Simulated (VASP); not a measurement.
Runs of VASP 6.6.1 on Ag. The structure is that of space group Fm-3m (No. 225), or close to it. The cells are those of the table. 

| task | level | potentials or basis | spin | cell | k mesh | cutoff (eV) | smearing | tolerance level | purpose | route | dipole correction | grid for exact exchange (PRECFOCK) | gap on the mesh (eV) | pressure (GPa) |
| --- | --- | --- | --- | --- | --- | --- | --- | --- | --- | --- | --- | --- | --- | --- |
| band structure | MS2 | VASP PAW PBE potentials, release 64 (Ag) | off | a = 2.889 Å, angles 60.0°, 1 atom | 26 × 26 × 26 | 500 | methfessel-paxton 0.05 eV | standard | bands | KPOINTS_OPT | - | - | - | (c) |
| single point | PBEsol-based global hybrid with 25 % exact exchange | VASP PAW PBE potentials, release 64 (Ag) | off | a = 2.908 Å, angles 60.0°, 1 atom | 6 × 6 × 6 | 520 | fermi-dirac 0.05 eV | - | - | - | no | Normal | none | -2.6 |
| band structure | MS2 | VASP PAW PBE potentials, release 64 (Ag) | off | a = 2.889 Å, angles 60.0°, 1 atom | 26 × 26 × 26 | 320 | methfessel-paxton 0.05 eV | standard | bands | KPOINTS_OPT | - | - | - | (b) |
| single point | TPSS | VASP PAW PBE potentials, release 64 (Ag) | off | a = 2.889 Å, angles 60.0°, 1 atom | 11 × 11 × 11 | 500 | methfessel-paxton 0.1 eV | standard | a run that is hard to end | - | - | - | none | -0.2 |
| single point | PBEsol-based global hybrid with 25 % exact exchange | VASP PAW PBE potentials, release 64 (Ag) | off | a = 2.850 Å, angles 60.0°, 1 atom | 6 × 6 × 6 | 520 | fermi-dirac 0.05 eV | - | - | - | no | Normal | none | 4.1 |
| single point | r2SCAN+rVV10 | VASP PAW PBE potentials, release 64 (Ag_sv_GW) | non-collinear, zero start, SOC | a = 2.768 Å, angles 60.0°, 1 atom | 11 × 11 × 11 | 690 | gaussian 0.05 eV | - | - | - | no | - | - | (a) |
| single point | PBEsol-based global hybrid with 25 % exact exchange | VASP PAW PBE potentials, release 64 (Ag) | off | a = 2.869 Å, angles 60.0°, 1 atom | 6 × 6 × 6 | 520 | fermi-dirac 0.05 eV | - | - | - | no | Normal | none | 1.6 |
| single point | PBEsol-based global hybrid with 25 % exact exchange | VASP PAW PBE potentials, release 64 (Ag) | off | a = 2.830 Å, angles 60.0°, 1 atom | 6 × 6 × 6 | 520 | fermi-dirac 0.05 eV | - | - | - | no | Normal | none | 7.0 |

Question: Fill in the values left out.

Answer: (a) 19.0; (b) -2.1; (c) -1.6.

Caveats: some runs use coarse meshes; the PAW data sets were made with another functional, which shifts forces and pressure a little; the cell stands under pressure (at least some runs).

A k mesh can miss the band edges, and rows without SOC leave out spin-orbit coupling on Ag.

A gap of «none» marks levels without a gap at the run's occupations.

The runs don't all hold the same shells in valence.

Timing: 8 timed runs behind this took 20 s to 11 min of wall time each (median 4.8 min), on one MPI rank of various Intel Xeon processors. Of these: TPSS single point, 20 s; MS2 band structure (2 runs), 2.1 to 8.5 min each. Launch command of the longest: `mpirun -np 1 vasp_std > vasp.out`. Each time covers all that its run computed. The hosts were shared, so the times are rough.
